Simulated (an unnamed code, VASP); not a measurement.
## One calculation of BAs, two programs

Contents of INCAR:

```
SYSTEM = BAs
PREC     = Accurate       ! precision mode
ENCUT    = 500            ! plane-wave cutoff, eV
EDIFF    = 1E-7           ! SCF threshold, eV
ISMEAR   = 0              ! smearing method
SIGMA    = 0.2            ! smearing width, eV
LREAL    = .FALSE.        ! projectors in reciprocal space
LASPH    = .TRUE.         ! aspherical terms in the spheres
NELM     = 120            ! most SCF steps
ALGO     = Normal         ! electronic algorithm
ISIF     = 3              ! what is computed and relaxed
LWAVE    = .FALSE.        ! write WAVECAR
LCHARG   = .FALSE.        ! write CHGCAR
GGA      = PE             ! functional
IBRION   = 2              ! ionic algorithm
NSW      = 36             ! ionic steps
EDIFFG   = -0.08          ! ionic threshold
GGA_COMPAT= .FALSE.      
NELMIN   = 4
```

Contents of KPOINTS:

```
regular mesh
0
G
  8 8 4
  0 0 0
```

The input POSCAR:

```
BAs
1.0
    2.8151049300      0.0000000000      0.0000000000
   -1.4075524700      2.4379523900      0.0000000000
    0.0000000000      0.0000000000      5.1011914900
B As
1 1
Direct
    0.0000000000      0.0000000000      0.0000000000
    0.0000000000      0.0000000000      0.5000000000
```

Input for the unnamed code:

```yaml
crystal:
  lattice:
    - [2.81510493, 0.0, 0.0]
    - [-1.40755247, 2.43795239, 0.0]
    - [0.0, 0.0, 5.10119149]
  atoms:
    - { symbol: B, position: [0.0, 0.0, 0.0] }
    - { symbol: As, position: [0.0, 0.0, 0.5] }
basis:
  ecutwfc: 420
kpoints:
  mp_grid: { grid: [8, 8, 4] }
hamiltonian:
  xc: pbe
scf:
  occupations: { method: gaussian, width: 0.2 }
  lower_state_search: "off"
output:
  forces: true
  stress: true
  eigenvalues: true
relax:
  adjacent_minimum: "off"
  f_tol: 0.08
  max_steps: 16
  cell: { stress_tol: 0.8 }
```

Alike in both runs: task relaxation of cell and atoms; functional PBE; k mesh 8 × 8 × 4; occupations gaussian, width 0.2 eV; no spin polarisation.

```csv
,VASP,unnamed code
version,VASP 6.6.1,unnamed code
potentials or method,"VASP PAW PBE potentials, release 64 (B, As), cutoff 500 eV","scalar-relativistic, plane waves, PAW"
valence electrons in the cell,8,18
```

```tsv
	VASP	unnamed code	unnamed code less VASP
gap on the k mesh at the Fermi level, each at its own relaxed structure (eV)	none	none	-
relaxed volume (Å³/atom)	13.38	13.34	-0.045
relaxed cell length with the largest relative difference (Å)	4.301	4.286	-0.0143
```

A gap of «none» marks a metal or a gap that the smearing closes. VASP's potentials hold 8 valence electrons a cell and the unnamed code's 18, so a difference there can come from the potentials and not from the codes.

Noted on VASP's run: the volume moved by over 15 %.

Cost of the runs:

|  | unnamed code | VASP |
| --- | --- | --- |
| wall time | 4 s | not given |
| run on | 1 thread | 1 core |
| processor | AMD EPYC 9R45 (Zen 5) | Intel Xeon 6975P-C (Granite Rapids) |
| launch command | `dft run input.yaml --threads 1 --pin off --max-ram 2560MiB --backend cpu --events-out ev --progress --plain --runs-dir out` | `mpirun -np 1 vasp_std > vasp.out` |

Each time is that of a single run on a host shared with other jobs, which can slow it. The unnamed code's time covers its whole relaxation, of 7 steps. The unnamed code was a development build.
